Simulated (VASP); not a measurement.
Wanted: the native input for a VASP 6.6.1 run.

```
Task                   : single point
Functional             : PBEsol
Potentials or basis    : VASP PAW PBE potentials, release 64 (Sr_sv, Te)
Cutoff                 : 500 eV
k mesh                 : 8 × 8 × 8
Occupations            : gaussian, width 0.02 eV
Spin                   : no spin polarisation
Dipole correction      : no
Further INCAR settings : ALGO = Normal; EDIFF = 1e-06; NBANDS = 15
```

The structure of SrTe lies in POSCAR:

```
SrTe
1.0
    0.0000000000      3.3029749700      3.3029749700
    3.3029749700      0.0000000000      3.3029749700
    3.3029749700      3.3029749700      0.0000000000
Sr Te
1 1
Direct
    0.0000000000      0.0000000000      0.0000000000
    0.5000000000      0.5000000000      0.5000000000
```

These files were run (other wordings do the same):

INCAR

```
PREC = Accurate
ENCUT = 500
EDIFF = 1E-6
ISMEAR = 0
SIGMA = 0.02
LREAL = F
LASPH = T
NELM = 120
ALGO = Normal
ISIF = 2
LWAVE = F
LCHARG = F
GGA = PS
NBANDS = 15
GGA_COMPAT = F
```

KPOINTS

```
Automatic mesh
0
Gamma
  8 8 8
```

Potentials or basis: VASP PAW PBE potentials, release 64 (Sr_sv, Te).

Launch:

```bash
$ cat potpaw_PBE.64/Sr_sv/POTCAR potpaw_PBE.64/Te/POTCAR > POTCAR
$ mpirun -np 1 vasp_std > vasp.out
```

It gave:

```
Pressure               : 0.1 GPa
Band gap on the k mesh : 1.54 eV (least direct gap 2.31 eV)
```

Caveat: the PAW data sets were made with another functional, which shifts forces and pressure a little; spin-orbit coupling is left out, which moves the levels of the heavy elements.

It took 25 s on 1 thread of Intel(R) Xeon(R) Platinum 8488C (Sapphire Rapids) (shared host), peak memory 0.22 GiB.
